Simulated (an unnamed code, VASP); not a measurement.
## Two plane-wave programs on PbS

Contents of INCAR:

```
SYSTEM = PbS
ALGO = Normal
EDIFF = 1E-6
ENCUT = 500
GGA = PE
GGA_COMPAT = .FALSE.
ISIF = 2
ISMEAR = 0
LASPH = .TRUE.
LCHARG = .FALSE.
LREAL = .FALSE.
LWAVE = .FALSE.
NBANDS = 28
NELM = 120
PREC = Accurate
SIGMA = 0.02
```

KPOINTS

```
k-points
0
G
  8 8 6
  0 0 0
```

File POSCAR:

```
PbS
1.0
    4.2309295315      0.0000000000      0.0000000000
    0.0000000000      4.2309295315      0.0000000000
    0.0000000000      0.0000000000      6.0169216365
Pb S
2 2
Direct
    0.0000000000      0.0000000000      0.0000000000
    0.5000000000      0.5000000000      0.5000000000
    0.5000000000      0.5000000000      0.0000000000
    0.0000000000      0.0000000000      0.5000000000
```

Input for the unnamed code:

```yaml
crystal:
  lattice:
    - [4.2309295315, 0.0, 0.0]
    - [0.0, 4.2309295315, 0.0]
    - [0.0, 0.0, 6.0169216365]
  atoms:
    - { symbol: Pb, position: [0.0, 0.0, 0.0] }
    - { symbol: S, position: [0.5, 0.5, 0.0] }
    - { symbol: Pb, position: [0.5, 0.5, 0.5] }
    - { symbol: S, position: [0.0, 0.0, 0.5] }
basis:
  ecutwfc: 420
kpoints:
  mp_grid: { grid: [8, 8, 6] }
  band_path:
    path:
      - [[0.0, 0.0, 0.0], [0.5, 0.5, 0.0], [0.5, 0.5, 0.5], [0.5, 0.0, 0.5], [0.0, 0.0, 0.0], [0.0, 0.0, 1.0], [0.25277472, 0.0, 1.0]]
      - [[0.74722528, 0.0, 0.0], [0.0, 0.0, 0.0]]
      - [[0.5, 0.5, 0.0], [0.74722528, 0.25277472, 0.0]]
      - [[0.25277472, 0.25277472, 1.0], [0.0, 0.0, 1.0]]
    npoints: 10
hamiltonian:
  xc: pbe
  pseudopotentials: { kind: paw, paw: { folder: soft_1 } }
scf:
  occupations: { method: gaussian, width: 0.02 }
  n_extra_bands: 8
output:
  forces: true
  stress: true
  eigenvalues: true
```

Alike in both runs: task single point; functional PBE; k mesh 8 × 8 × 6; occupations gaussian, width 0.02 eV; no spin polarisation.

```csv
,VASP,unnamed code
version,VASP 6.6.1,unnamed code
potentials or method,"VASP PAW PBE potentials, release 64 (Pb_d, S)","scalar-relativistic, plane waves, PAW"
plane-wave cutoff (eV),500,420
valence electrons in the cell,40,40
```

|  | VASP | unnamed code | unnamed code less VASP |
| --- | --- | --- | --- |
| gap on the k mesh at the Fermi level (eV) | 0.47 | 0.48 | +0.002 |
| least direct gap on the mesh (eV) | 0.47 | 0.48 | +0.002 |
| pressure (GPa) | 0.3 | 0.4 | +0.07 |

Neither program's run includes spin-orbit coupling.

Run times:

|  | unnamed code | VASP |
| --- | --- | --- |
| wall time | 5.4 s | not given |
| run on | 4 threads | 1 core |
| processor | Arm Neoverse V1 | Intel Xeon 8259CL |
| launch command | `dft run input.yaml --threads 4 --pin off --max-ram 12288MiB --backend cpu --events-out ev --progress --plain --runs-dir out` | `mpirun -np 1 vasp_std > vasp.out` |

Each run was timed once on a host shared with other jobs, which can slow it. A run may also have computed things that aren't shown. The unnamed code was a development build.
